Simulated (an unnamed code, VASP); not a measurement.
# BaZrP in VASP and in the unnamed code

```
Ba Zr P
1.0
     4.48398    0.00000    0.00000
    -2.24199    3.88324    0.00000
     0.00000    0.00000    4.47485
Ba Zr P
1 1 1
Direct
  0.66667 0.33333 0.00000
  0.00000 0.00000 0.50000
  0.33333 0.66667 0.50000
```

Change from the starting cell: species swapped into the TbZnSi type (P-6m2, No. 187).

Alike in both runs: task relaxation of cell and atoms; functional PBE; k mesh 6 × 6 × 4; occupations gaussian, width 0.1 eV; no spin polarisation.

```csv
,VASP,unnamed code
version,VASP 6.6.1,unnamed code
potentials or method,"VASP PAW PBE potentials, release 64 (Ba_sv, Zr_sv, P), cutoff 600 eV","scalar-relativistic, plane waves, PAW"
valence electrons in the cell,27,27
```

```tsv
	VASP	unnamed code	unnamed code less VASP
gap on the k mesh at the Fermi level, each at its own relaxed structure (eV)	none	none	-
relaxed volume (Å³/atom)	30.69	30.00	-0.691
relaxed length of the cell vector where the two differ most in proportion (Å)	5.305	5.178	-0.1271
```

A gap of «none» marks a metal or a gap that the smearing closes.

Spin-orbit coupling is off throughout. Noted on VASP's run: the volume moved by over 15 %.

How long it took:

- unnamed code: 28 s of wall time on 1 thread of an Arm Neoverse V1, started by `dft run input.yaml --threads 1 --pin off --max-ram 2048MiB --backend cpu --events-out ev --progress --plain --runs-dir out`.

Each time is that of a single run on a host shared with other jobs, which can slow it. The unnamed code's time covers its whole relaxation, of 6 steps. The unnamed code was a development build. These times show the scale of the cost.
